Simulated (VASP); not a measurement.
## InP: single point with LDA

System: InP, a slab with vacuum.

```
In P
1.0
     4.27800    0.00000    0.00000
    -2.13900    3.70486    0.00000
     0.00000    0.00000   28.00000
In P
1 1
Direct
  0.33333 0.66667 0.50000
  0.66667 0.33333 0.50000
```

```yaml
Program: VASP 6.6.1
Task: single point
Functional: LDA
Potentials_or_basis: VASP PAW LDA potentials, release 64 (In_d, P)
Cutoff: 400 eV
k_mesh: 9 × 9 × 1
Occupations: gaussian, width 0.02 eV
Spin: no spin polarisation
```

* Band gap on the k mesh: 0.07 eV (least direct gap 0.75 eV)

Levels at points of the mesh, in eV from the valence-band top:
```
           k point  band 5  band 6  band 7  band 8  band 9  band 10  band 11  band 12  band 13  band 14
(0.00, 0.00, 0.00)  -14.22  -10.29   -1.73   -0.69   -0.69     0.07     4.31     4.41     4.41     4.69
```

Wall time 2.5 min on 1 thread of Intel Xeon 8481C, with other jobs on the host, peak memory 0.32 GiB.

Caveat: semilocal functionals underestimate gaps, and a narrow one can read as zero; spin-orbit coupling is left out, which moves the levels of the heavy elements.
